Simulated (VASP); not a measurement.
Here is a VASP 6.6.1 calculation.

INCAR

```
SYSTEM = MoS2
PREC = Accurate ; ENCUT = 400
EDIFF = 1E-6 ; ISMEAR = 0
SIGMA = 0.04 ; LREAL = .FALSE.
LASPH = .TRUE. ; NELM = 120
ALGO = Normal ; ISIF = 2
LWAVE = .FALSE. ; LCHARG = .FALSE.
LDIPOL = .TRUE. ; IDIPOL = 3
DIPOL = 0.5 0.5 0.620 ; GGA = CA
NBANDS = 20 ; GGA_COMPAT = .FALSE.
NELMDL = -8
```

KPOINTS

```
Automatic mesh
0
G
  12 12 1
  0 0 0
```

The input POSCAR:

```
MoS2
1.0
    3.1200740218      0.0000000000      0.0000000000
   -1.5600370109      2.7020633645      0.0000000000
    0.0000000000      0.0000000000     24.8740814772
S Mo
2 1
Direct
    0.6666666667      0.3333333333      0.5541291724
    0.6666666667      0.3333333333      0.6832008667
    0.3333333333      0.6666666667      0.6215579846
```

Potentials or basis: VASP PAW LDA potentials, release 64 (S, Mo_sv).

Command:

```bash
$ cat potpaw_LDA.64/S/POTCAR potpaw_LDA.64/Mo_sv/POTCAR > POTCAR
$ mpirun -np 1 vasp_std > vasp.out
```

Question: Estimate the largest force.

Answer: 2.035 eV/Å.

Question: Predict the band gap on the k mesh.

Answer: 1.70 eV, indirect (least direct gap 1.95 eV).

Forces on the atoms (eV/Å):
```
S    0.000  0.000  1.880
S    0.000  0.000  0.154
Mo   0.000  0.000 -2.035
```

Time and hardware: the LDA single point behind this (3 atoms in its input) needed 59 s of wall time on one MPI rank of Intel Xeon Platinum 8375C (Ice Lake). The host was shared with other jobs, which can slow a run.
